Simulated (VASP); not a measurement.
# Al3H2 (P-3m1) in VASP: a series of runs

Runs on Al3H2. Level: PBE. Tasks: single point.

Everything below comes from runs of VASP 6.6.1. Logs are shortened: lines on timing, memory, paths and dates and some standing lists are left out, and cuts for length are marked.

### Step 1. The cell of the first run

It takes space group P-3m1 (No. 164, trigonal). Conventional cell: a = 2.825 Å, b = 2.825 Å, c = 11.433 Å, α = 90.00°, β = 90.00°, γ = 120.00°. Al (site symmetry 3m) has 9 Al at 2.83 Å and 3 H at 3.44 Å within 3.7 Å. Within 3.7 Å of Al (site symmetry -3m) lie 12 Al at 2.83 Å. H (site symmetry 3m) has 1 H at 0.75 Å within 1.0 Å.

### Step 2. Single point, PBE (15.81 Å³/atom)

INCAR reads:

```
ALGO = Normal
EDIFF = 1E-6
ENCUT = 500
GGA = PE
GGA_COMPAT = False
ISIF = 2
ISMEAR = 0
LASPH = True
LCHARG = False
LREAL = False
LWAVE = False
NBANDS = 14
NELM = 120
PREC = Accurate
SIGMA = 0.1
```

KPOINTS reads:

```
k-points
0
Gamma
  12 12 4
```

POSCAR reads:

```
Al3H2
1.0
    2.8252428302      0.0000000000      0.0000000000
   -1.4126214151      2.4467320628      0.0000000000
    0.0000000000      0.0000000000     11.4328353663
Al H
3 2
Direct
    0.6666666667      0.3333333333      0.7973810147
    0.3333333333      0.6666666667      0.2026189853
    0.0000000000      0.0000000000      0.0000000000
    0.0000000000      0.0000000000      0.4671056124
    0.0000000000      0.0000000000      0.5328943876
```

Potentials or basis: VASP PAW PBE potentials, release 64 (Al, H).

Run with:

```sh
cat potpaw_PBE.64/Al/POTCAR potpaw_PBE.64/H/POTCAR > POTCAR
mpirun -np 1 vasp_std > vasp.out
```

OUTCAR:

```text
EDIFF = 1E-6
   ENCUT = 500
   GGA = PE
   ISIF = 2
   ISMEAR = 0
   LASPH = True
   LREAL = False
   NELM = 120
   PREC = Accurate

 ion  position               nearest neighbor table
   1  0.667  0.333  0.797-   3 2.83   3 2.83   3 2.83
   2  0.333  0.667  0.203-   3 2.83   3 2.83   3 2.83
   3  0.000  0.000  0.000-   1 2.83   2 2.83   2 2.83   1 2.83   1 2.83   2 2.83
   4  0.000  0.000  0.467-   5 0.75
   5  0.000  0.000  0.533-   4 0.75

  LATTYP: Found a hexagonal cell.
 ALAT       =     2.8252428302
 C/A-ratio  =     4.0466735263

  Lattice vectors:

 A1 = (   2.8252428302,   0.0000000000,   0.0000000000)
 A2 = (  -1.4126214151,   2.4467320628,   0.0000000000)
 A3 = (   0.0000000000,   0.0000000000,  11.4328353663)

Analysis of symmetry for initial positions (statically):
=====================================================================
 Subroutine PRICEL returns:
 Original cell was already a primitive cell.

 Routine SETGRP: Setting up the symmetry group for a
 hexagonal supercell.

 Subroutine GETGRP returns: Found 12 space group operations
 (whereof 12 operations were pure point group operations)
 out of a pool of 24 trial point group operations.

The static configuration has the point symmetry D_3d.

Analysis of symmetry for dynamics (positions and initial velocities):
=====================================================================
 Subroutine PRICEL returns:
 Original cell was already a primitive cell.

 Routine SETGRP: Setting up the symmetry group for a
 hexagonal supercell.

 Subroutine GETGRP returns: Found 12 space group operations
 (whereof 12 operations were pure point group operations)
 out of a pool of 24 trial point group operations.

The dynamic configuration has the point symmetry D_3d.

 Subroutine INISYM returns: Found 12 space group operations
 (whereof 12 operations are pure point group operations),
 and found     1 'primitive' translations

----------------------------------------------------------------------------------------

                                     Primitive cell

  volume of cell :      79.0308

  direct lattice vectors                    reciprocal lattice vectors
     2.825242830  0.000000000  0.000000000     0.353951876  0.204354211  0.000000000
    -1.412621415  2.446732063  0.000000000     0.000000000  0.408708422  0.000000000
     0.000000000  0.000000000 11.432835366     0.000000000  0.000000000  0.087467366

  length of vectors
     2.825242830  2.825242830 11.432835366     0.408708422  0.408708422  0.087467366

  position of ions in fractional coordinates (direct lattice)
     0.666666667  0.333333333  0.797381015
     0.333333333  0.666666667  0.202618985
     0.000000000  0.000000000  0.000000000
     0.000000000  0.000000000  0.467105612
     0.000000000  0.000000000  0.532894388

  ion indices of the primitive-cell ions
   primitive index   ion index
                 1           1
                 2           2
                 3           3
                 4           4
                 5           5

----------------------------------------------------------------------------------------

 KPOINTS: k-points

Automatic generation of k-mesh.
 Grid dimensions read from file:
 generate k-points for:   12   12    4

 Generating k-lattice:

  Cartesian coordinates                     Fractional coordinates (reciprocal lattice)
     0.029495990  0.017029518  0.000000000     0.083333333  0.000000000  0.000000000
     0.000000000  0.034059035  0.000000000     0.000000000  0.083333333  0.000000000
     0.000000000  0.000000000  0.021866842     0.000000000  0.000000000  0.250000000

  Length of vectors
     0.034059035  0.034059035  0.021866842

  Shift w.r.t. Gamma in fractional coordinates (k-lattice)
     0.000000000  0.000000000  0.000000000

 Subroutine IBZKPT returns following result:
 ===========================================

 Found     69 irreducible k-points:

 Following reciprocal coordinates:
            Coordinates               Weight
  0.000000  0.000000  0.000000      1.000000
  0.083333 -0.000000  0.000000      6.000000
  0.166667 -0.000000  0.000000      6.000000
  0.250000 -0.000000  0.000000      6.000000
  0.333333  0.000000  0.000000      6.000000
  0.416667 -0.000000  0.000000      6.000000
[... 16 lines left out ...]
  0.166667 -0.000000  0.250000      6.000000
  0.000000  0.166667  0.250000      6.000000
 [... further k-points ...]
   k-points           NKPTS =     69   k-points in BZ     NKDIM =     69   number of bands    NBANDS=     14
   number of dos      NEDOS =    301   number of ions     NIONS =      5
   total plane-waves  NPLWV =  48384
   dimension x,y,z NGX =    24 NGY =   24 NGZ =   84
   dimension x,y,z NGXF=    48 NGYF=   48 NGZF=  168
   ions per type =               3   2
   NGX,Y,Z   is equivalent  to a cutoff of  14.12, 14.12, 12.21 a.u.
   NGXF,Y,Z  is equivalent  to a cutoff of  28.24, 28.24, 24.43 a.u.
 SYSTEM =  unknown system
   PREC   = accura    normal or accurate (medium, high low for compatibility)
   ISTART =      0    job   : 0-new  1-cont  2-samecut
   ICHARG =      2    charge: 1-file 2-atom 10-const
   ISPIN  =      1    spin polarized calculation?
   LNONCOLLINEAR =      F non collinear calculations
   LSORBIT =      F    spin-orbit coupling
   LASPH  =      T    aspherical Exc in radial PAW
   ENCUT  =  500.0 eV  36.75 Ry    6.06 a.u.   5.15  5.15 20.84*2*pi/ulx,y,z
   NELM   =    120;   NELMIN=  2; NELMDL= -5     # of ELM steps
   EDIFF  = 0.1E-05   stopping-criterion for ELM
   LREAL  =      F    real-space projection
   EDIFFG = 0.1E-04   stopping-criterion for IOM
   NSW    =      0    number of steps for IOM
   IBRION =     -1    ionic relax: 0-MD 1-quasi-New 2-CG
   NFREE  =      0    steps in history (QN), initial steepest desc. (CG)
   ISIF   =      2    stress and relaxation
   ISYM   =      2    0-nonsym 1-usesym 2-fastsym
   POTIM  = 0.5000    time-step for ionic-motion
   TEBEG  =    0.0;   TEEND  =   0.0 temperature during run
   PSTRESS=    0.0 pullay stress
   NELECT =      11.0000    total number of electrons
   NUPDOWN=      -1.0000    fix difference up-down
   EMIN   =  10.00;   EMAX   =-10.00  energy-range for DOS
   EFERMI =   0.00;   METHOD = LEGACY
   ISMEAR =     0;   SIGMA  =   0.10  broadening in eV -4-tet -1-fermi 0-gaus
   EFERMI_NEDOS =   21; number of points for ismear=-14 and -15
   IALGO  =     38    algorithm
   IMIX   =      4    mixing-type and parameters
     AMIX     =   0.40;   BMIX     =  1.00
     AMIX_MAG =   1.60;   BMIX_MAG =  1.00
  volume/ion in A,a.u.               =      15.81       106.67
  Fermi-wavevector in a.u.,A,eV,Ry     =   0.848412  1.603267  9.793523  0.719804
  Thomas-Fermi vector in A             =   1.964072
   LORBIT       =      0    0 simple, 1 ext, 2 COOP (PROOUT), +10 PAW based schemes
   GGA     = PE    functional components
   LHFCALC =     F    Hartree Fock is set to
   AEXX    =    0.0000 exact exchange contribution
   IVDW    =     0    specifies the selected vdW correction
   LEPSILON=     F    determine dielectric tensor
   LRPA    =     F    only Hartree local field effects (RPA)
 non-spin polarized calculation
 Gauss-broadening in eV      SIGMA  =   0.10
  energy-cutoff  :      500.00
  volume of cell :       79.03
 maximum number of plane-waves:      2026
 NGX is ok and might be reduce to    24

 number of electron      11.0000002 magnetization

 Free energy of the ion-electron system (eV)
  ---------------------------------------------------
  ext. energy  EPLUGINS =         0.00000000
  ---------------------------------------------------
  free energy    TOTEN  =       -17.29733248 eV

  energy without entropy =      -17.28633459  energy(sigma->0) =      -17.29183353

 E-fermi :   3.9353     XC(G=0):  -8.4596

 val. band max:        3.9320650107   @ k =   0.4167   0.1667   0.2500
 cond. band min:       3.9429093199   @ k =   0.3333   0.0000   0.5000
 fundamental gap:      0.0108443092
 Fermi energy:         3.9352693857

 k-point     1 :       0.0000    0.0000    0.0000
  band No.  band energies     occupation
      1      -6.7672      2.00000
      2      -5.0749      2.00000
      3      -3.7604      2.00000
      4      -2.1764      2.00000
      5       0.6251      2.00000
      6       4.8533      0.00000
      7       6.5660      0.00000
      8      12.3309      0.00000
      9      12.3415      0.00000
     10      15.5253      0.00000
     11      15.5253      0.00000
     12      15.5319      0.00000
     13      15.5319      0.00000
     14      16.6625      0.00000

 k-point     2 :       0.0833   -0.0000    0.0000
  band No.  band energies     occupation
      1      -6.5962      2.00000
      2      -4.9051      2.00000
      3      -3.6495      2.00000
      4      -2.0188      2.00000
      5       0.7866      2.00000
      6       4.9994      0.00000
      7       6.7210      0.00000
      8      12.2739      0.00000
      9      12.3816      0.00000
     10      12.9395      0.00000
     11      13.9300      0.00000
     12      14.2641      0.00000
     13      15.3665      0.00000
     14      15.4004      0.00000
[... 343 lines left out ...]
      1      -6.0825      2.00000
      2      -4.4261      2.00000
      3      -3.2561      2.00000
      4      -1.6525      2.00000
      5       1.4262      2.00000
      6       4.9559      0.00000
      7       7.8715      0.00000
      8       9.7594      0.00000
      9      10.9416      0.00000
     10      11.0902      0.00000
     11      12.6177      0.00000
     12      13.2936      0.00000
     13      14.0815      0.00000
     14      14.1384      0.00000

 k-point    24 :       0.0000    0.1667    0.2500
  band No.  band energies     occupation
      1      -6.0825      2.00000
      2      -4.4262      2.00000
      3      -3.2559      2.00000
      4      -1.6527      2.00000
      5       1.4271      2.00000
      6       4.9481      0.00000
      7       7.9454      0.00000
      8       9.5491      0.00000
      9      10.8332      0.00000
     10      11.4849      0.00000
     11      12.6177      0.00000
     12      13.2117      0.00000
     13      13.8397      0.00000
     14      14.0816      0.00000

 [... further k-points ...]

------------------------ aborting loop because EDIFF is reached ----------------------------------------

  FORCE on cell =-STRESS in cart. coord.  units (eV):
  Direction    XX          YY          ZZ          XY          YZ          ZX
  --------------------------------------------------------------------------------------
  -------------------------------------------------------------------------------------
  Total        0.0974305      0.0974305      0.0308384     -0.0000000      0.0000000      0.0000000
  in kB        1.9751917      1.9751917      0.6251810     -0.0000000      0.0000000      0.0000000
  external PRESSURE =       1.5251882 kB  Pullay stress =       0.0000000 kB

 VOLUME and BASIS-vectors are now :
 -----------------------------------------------------------------------------
  energy-cutoff  :      500.00
  volume of cell :       79.03
      direct lattice vectors                 reciprocal lattice vectors
     2.825242830  0.000000000  0.000000000     0.353951876  0.204354211  0.000000000
    -1.412621415  2.446732063  0.000000000     0.000000000  0.408708422  0.000000000
     0.000000000  0.000000000 11.432835366     0.000000000  0.000000000  0.087467366

 POSITION                                       TOTAL-FORCE (eV/Angst)
 -----------------------------------------------------------------------------------
      1.41262      0.81558      9.11633         0.000000      0.000000      0.004153
     -0.00000      1.63115      2.31651        -0.000000     -0.000000     -0.004153
      0.00000      0.00000      0.00000         0.000000      0.000000     -0.000000
      0.00000      0.00000      5.34034         0.000000      0.000000      0.014309
      0.00000      0.00000      6.09249        -0.000000      0.000000     -0.014309
 -----------------------------------------------------------------------------------
    total drift:                                0.000000      0.000000      0.000000

  FREE ENERGIE OF THE ION-ELECTRON SYSTEM (eV)
  ---------------------------------------------------
  free  energy   TOTEN  =       -17.2973324769 eV

  energy  without entropy=      -17.2863345897  energy(sigma->0) =      -17.29183353
```

It took 1.7 min on 1 thread of Intel Xeon (Emerald Rapids), shared host; peak memory 0.23 GiB.

Results:

```
Free energy            : -17.2973 eV
Pressure               : 0.2 GPa
Largest force          : 0.014 eV/Å
Band gap on the k mesh : zero (an odd number of electrons rules out a gap without spin polarisation)
```

Forces in eV/Å, atoms in the order of the input:
```
Al   0.000  0.000  0.004
Al   0.000  0.000 -0.004
Al   0.000  0.000  0.000
H    0.000  0.000  0.014
H    0.000  0.000 -0.014
```

Stress tensor (GPa, compression positive):
```
0.20 0.00 0.00
0.00 0.20 0.00
0.00 0.00 0.06
```

### Step 3. Single point, PBE

This run uses another cell than the first one, of 15.76 Å³/atom.

INCAR reads:

```
SYSTEM = Al3H2
  PREC = Accurate
  ENCUT = 500
  EDIFF = 1E-6
  ISMEAR = 0
  SIGMA = 0.1
  LREAL = .FALSE.
  LASPH = .TRUE.
  NELM = 120
  ALGO = Normal
  ISIF = 2
  LWAVE = .FALSE.
  LCHARG = .FALSE.
  GGA = PE
  NBANDS = 14
  GGA_COMPAT = .FALSE.
```

KPOINTS reads:

```
Automatic mesh
0
G
  6 6 2
  0 0 0
```

POSCAR reads:

```
Al3H2
1.0
    2.8018180584      0.0000000000      0.0000000000
   -1.4009090292      2.4264456154      0.0000000000
    0.0000000000      0.0000000000     11.5921046542
Al H
3 2
Direct
    0.6666666667      0.3333333333      0.7920358888
    0.3333333333      0.6666666667      0.2079641112
    0.0000000000      0.0000000000      0.0000000000
    0.0000000000      0.0000000000      0.4675957870
    0.0000000000      0.0000000000      0.5324042130
```

Potentials or basis: VASP PAW PBE potentials, release 64 (Al, H).

Run with:

```sh
cat potpaw_PBE.64/Al/POTCAR potpaw_PBE.64/H/POTCAR > POTCAR
mpirun -np 1 vasp_std > vasp.out
```

Wall time 12 s (1 thread of Intel Xeon 8481C, shared host); peak memory 0.18 GiB.

Results (log left out):

```yaml
Free_energy: -17.3715 eV
Pressure: 0.0 GPa
Largest_force: 0.023 eV/Å
Band_gap_on_the_k_mesh: zero (an odd number of electrons rules out a gap without spin polarisation)
```

Forces in eV/Å, atoms in the order of the input:
```
Al   0.000  0.000 -0.018
Al   0.000  0.000  0.018
Al   0.000  0.000  0.000
H    0.000  0.000 -0.023
H    0.000  0.000  0.023
```

Stress tensor (GPa, compression positive):
```
-0.19  0.00  0.00
 0.00 -0.19  0.00
 0.00  0.00  0.34
```

Levels at points of the mesh, in eV from the Fermi level:
| k point | band 3 | band 4 | band 5 | band 6 | band 7 | band 8 |
| --- | --- | --- | --- | --- | --- | --- |
| (0.00, 0.00, 0.00) | -7.56 | -6.17 | -3.29 | 0.71 | 2.57 | 8.14 |
| (0.50, 0.00, 0.00) | -4.27 | -3.05 | -2.47 | -0.40 | -0.12 | 2.54 |
| (0.00, 0.00, 0.50) | -7.35 | -6.44 | -2.96 | -0.11 | 4.56 | 4.98 |
| (0.50, 0.00, 0.50) | -4.29 | -3.01 | -2.48 | -0.37 | -0.21 | 2.56 |

Caveat: the k points lie up to 0.43 Å⁻¹ apart, too coarse for converged energies and pressures of a metal.

(Part 1 of 2 ends here.)

The gap in the log of VASP goes by the Fermi energy; the results here count the filled bands.